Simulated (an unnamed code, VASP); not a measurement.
# LiGeH3 in VASP and in the unnamed code

Contents of INCAR:

```
  ALGO = Normal
  EDIFF = 1E-6
  EDIFFG = -0.04
  ENCUT = 600
  GGA = PE
  IBRION = 2
  ISIF = 3
  ISMEAR = 0
  LASPH = True
  LCHARG = False
  LREAL = False
  LWAVE = False
  NELM = 60
  NSW = 90
  PREC = Accurate
  SIGMA = 0.1
```

File KPOINTS:

```
k-points
0
Gamma
  4 4 4
```

The input POSCAR:

```
LiGeH3
1.0
    3.7476156800      0.0000000000      0.0000000000
    0.0000000000      3.7476156800      0.0000000000
    0.0000000000      0.0000000000      3.7476156800
Li Ge H
1 1 3
Direct
    0.5000000000      0.5000000000      0.5000000000
    0.0000000000      0.0000000000      0.0000000000
    0.0000000000      0.5000000000      0.5000000000
    0.5000000000      0.5000000000      0.0000000000
    0.5000000000      0.0000000000      0.5000000000
```

Input for the unnamed code:

```yaml
crystal:
  lattice:
    - [3.74761568, 0.0, 0.0]
    - [0.0, 3.74761568, 0.0]
    - [0.0, 0.0, 3.74761568]
  atoms:
    - { symbol: Li, position: [0.5, 0.5, 0.5] }
    - { symbol: Ge, position: [0.0, 0.0, 0.0] }
    - { symbol: H, position: [0.0, 0.5, 0.5] }
    - { symbol: H, position: [0.5, 0.5, 0.0] }
    - { symbol: H, position: [0.5, 0.0, 0.5] }
basis:
  ecutwfc: 420
kpoints:
  mp_grid: { grid: [4, 4, 4] }
hamiltonian:
  xc: pbe
scf:
  occupations: { method: gaussian, width: 0.1 }
  lower_state_search: "off"
output:
  forces: true
  stress: true
  eigenvalues: true
relax:
  adjacent_minimum: "off"
  f_tol: 0.04
  max_steps: 70
  cell: { stress_tol: 0.4 }
```

Change from the starting cell: species swapped into the Fe3RhN type (Pm-3m, No. 221).

Alike in both runs: task relaxation of cell and atoms; functional PBE; k mesh 4 × 4 × 4; occupations gaussian, width 0.1 eV; no spin polarisation.

|  | VASP | unnamed code |
| --- | --- | --- |
| version | VASP 6.6.1 | unnamed code |
| potentials or method | VASP PAW PBE potentials, release 64 (Li_sv, Ge_d, H), cutoff 600 eV | scalar-relativistic, plane waves, PAW |
| valence electrons in the cell | 20 | 20 |

|  | VASP | unnamed code | unnamed code less VASP |
| --- | --- | --- | --- |
| gap on the k mesh at the Fermi level, each at its own relaxed structure (eV) | none | none | - |
| relaxed volume (Å³/atom) | 8.85 | 8.82 | -0.031 |
| relaxed length of the cell vector where the two differ most in proportion (Å) | 3.537 | 3.533 | -0.0041 |

A gap of «none» marks a metal or a gap that the smearing closes.

The k mesh is coarse, so the values compare programs but aren't converged. Noted on VASP's run: the cutoff is under 1.25 times that of the potentials, so the pressure is a little rough; the volume moved by over 15 %.

Run times:

- unnamed code: 4 s of wall time on 1 thread of an Arm Neoverse V1, started by `dft run input.yaml --threads 1 --pin off --max-ram 2560MiB --backend cpu --events-out ev --progress --plain --runs-dir out`.

Each run was timed once on a shared host, so it is rough. The unnamed code's time covers its whole relaxation, of 4 steps. The unnamed code was a development build.
